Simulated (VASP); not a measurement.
Write the native input for VASP 6.6.1 that does the following.

* Task: relaxation of cell and atoms
* Functional: PBE
* Potentials or basis: VASP PAW PBE potentials, release 64 (Si, O)
* Cutoff: 600 eV
* k mesh: 6 × 6 × 6
* Occupations: gaussian, width 0.2 eV
* Spin: no spin polarisation
* Dipole correction: no
* Further INCAR settings: ALGO = Normal; EDIFF = 1e-07; IBRION = 2; EDIFFG = -0.08; NSW = 36; ISIF = 3

The structure of SiO3 lies in POSCAR:

```
SiO3
1.0
   -2.2824902700      2.2824902700      2.2824902700
    2.2824902700     -2.2824902700      2.2824902700
    2.2824902700      2.2824902700     -2.2824902700
Si O
1 3
Direct
    0.0000000000      0.0000000000      0.0000000000
    0.0000000000      0.5000000000      0.5000000000
    0.5000000000      0.0000000000      0.5000000000
    0.5000000000      0.5000000000      0.0000000000
```

The cell was generated, and may not be a known phase.

One way to write it, as run:

INCAR

```
ALGO = Normal
EDIFF = 1E-7
EDIFFG = -0.08
ENCUT = 600
GGA = PE
GGA_COMPAT = F
IBRION = 2
ISIF = 3
ISMEAR = 0
LASPH = T
LCHARG = F
LREAL = F
LWAVE = F
NELM = 120
NELMIN = 4
NSW = 36
PREC = Accurate
SIGMA = 0.2
```

KPOINTS

```
k-points
0
Gamma
  6 6 6
```

Potentials or basis: VASP PAW PBE potentials, release 64 (Si, O).

Launch:

```sh
$ cat potpaw_PBE.64/Si/POTCAR potpaw_PBE.64/O/POTCAR > POTCAR
$ mpirun -np 1 vasp_std > vasp.out
```

Results of the run:

```
Relaxed volume                        : 8.51 Å³/atom
Relaxed cell                          : a = 3.537 Å, b = 3.537 Å, c = 3.537 Å, α = 109.47°, β = 109.47°, γ = 109.47°
Space group after relaxing (to 0.1 Å) : Im-3m (No. 229)
Energy gained by relaxing             : 388.2 meV/atom
Ionic steps                           : 3
Pressure after relaxing               : 0.1 GPa
Band gap on the k mesh                : zero (bands 11 and 12 overlap by 2.23 eV)
```

Caveat: the volume moved by over 15 % at a fixed basis, so the end points are rough.

Wall time 34 s on 1 thread of Intel Xeon 8481C (shared host), peak memory 0.18 GiB.
